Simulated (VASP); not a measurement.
Wanted: the native input for a VASP 6.6.1 run.

```
Task                   : single point
Functional             : PBE
Potentials or basis    : VASP PAW PBE potentials, release 64 (Bi_d, Ni, I)
Cutoff                 : 600 eV
k mesh                 : 5 × 5 × 5
Occupations            : methfessel-paxton, width 0.2585 eV
Spin                   : no spin polarisation
Dipole correction      : no
Further INCAR settings : ALGO = Normal; EDIFF = 1e-06; NBANDS = 57
```

The structure of NiBiI3 lies in POSCAR:

```
NiBiI3
1.0
    7.6964620000      0.0000000000      0.0000000000
   -3.8482310000      6.6653330000      0.0000000000
    0.0000000000      0.0000000000      6.4236950000
Bi Ni I
2 2 6
Direct
    0.3333000000      0.6667000000      0.7500000000
    0.6666000000      0.3333000000      0.2500000000
    0.0000000000      0.0000000000      0.0000000000
    0.0000000000      0.0000000000      0.5000000000
    0.1575200000      0.3150400000      0.2500000000
    0.8424800000      0.1575200000      0.7500000000
    0.6849600000      0.8424800000      0.2500000000
    0.8424800000      0.6849600000      0.7500000000
    0.1575200000      0.8424800000      0.2500000000
    0.3150400000      0.1575200000      0.7500000000
```

One way to write it, as run:

INCAR

```
  PREC = Accurate
  ENCUT = 600
  EDIFF = 1E-6
  ISMEAR = 1
  SIGMA = 0.2585
  LREAL = False
  LASPH = True
  NELM = 120
  ALGO = Normal
  ISIF = 2
  LWAVE = False
  LCHARG = False
  GGA = PE
  NBANDS = 57
  GGA_COMPAT = False
```

KPOINTS

```
Automatic mesh
0
Gamma
  5 5 5
```

Potentials or basis: VASP PAW PBE potentials, release 64 (Bi_d, Ni, I).

Command:

```console
$ cat potpaw_PBE.64/Bi_d/POTCAR potpaw_PBE.64/Ni/POTCAR potpaw_PBE.64/I/POTCAR > POTCAR
$ mpirun -np 1 vasp_std > vasp.out
```

It gave:

- Pressure: -1.1 GPa
- Largest force: 0.585 eV/Å
- Band gap on the k mesh: zero (bands 46 and 47 overlap by 0.53 eV)

Caveat: spin-orbit coupling is left out, which moves the levels of the heavy elements; the run has no spin polarisation; semilocal functionals often make such compounds metallic where correlation or magnetic order opens a gap, which also shifts bond lengths.

It took 18 min on 1 thread of Intel Xeon 8259CL, on a shared host, peak memory 0.83 GiB.
